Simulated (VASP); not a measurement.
# Ti3O4: single point with PBE

Crystal: Ti3O4.

```xyz
7
Lattice="5.5102 0.0000 0.0000 -2.7551 4.7719 0.0000 0.0000 0.0000 3.6668" Properties=species:S:1:pos:R:3 pbc="T T T"
Ti    2.7551    0.0000    0.0000
Ti   -1.3775    2.3860    0.0000
Ti    1.3775    2.3860    0.0000
O     2.7551    0.0000    1.8334
O    -1.3775    2.3860    1.8334
O     1.3775    2.3860    1.8334
O     0.0000    0.0000    0.0000
```

The cell was built from a structure type or drawn by symmetry, and may not be a known phase.

* Program: VASP 6.6.1
* Task: single point
* Functional: PBE
* Potentials or basis: VASP PAW PBE potentials, release 64 (Ti_sv, O)
* Cutoff: 600 eV
* k mesh: 6 × 6 × 6
* Occupations: gaussian, width 0.1 eV
* Spin: no spin polarisation
* Dipole correction: no
* Further INCAR settings: ALGO = Normal; EDIFF = 1e-06; NBANDS = 39

```yaml
Pressure: 0.1 GPa
Band_gap_on_the_k_mesh: zero (bands 30 and 31 overlap by 1.09 eV)
```

Stress tensor (GPa, compression positive):
```
-0.32  0.00  0.00
 0.00 -0.32  0.00
 0.00  0.00  0.83
```

Levels at points of the mesh, in eV from the Fermi level:
```
           k point  band 26  band 27  band 28  band 29  band 30  band 31  band 32  band 33  band 34  band 35
(0.00, 0.00, 0.00)    -1.14    -0.74    -0.74    -0.68    -0.68    -0.10     0.00     0.50     0.92     0.92
(0.50, 0.00, 0.00)    -1.26    -0.93    -0.91    -0.32     0.52     0.61     0.89     1.08     1.46     1.56
(0.00, 0.00, 0.50)    -1.90    -1.65    -1.65    -0.74    -0.54    -0.54     0.84     2.42     2.42     3.21
(0.50, 0.00, 0.50)    -2.05    -1.97    -1.17    -0.36     0.20     0.32     0.87     1.90     1.95     2.84
```

Wall time 5.6 min on 1 thread of Intel Xeon 8259CL, on a shared host, peak memory 0.3 GiB.

Caveat: semilocal functionals often make such compounds metallic where correlation or magnetic order opens a gap, which also shifts bond lengths.
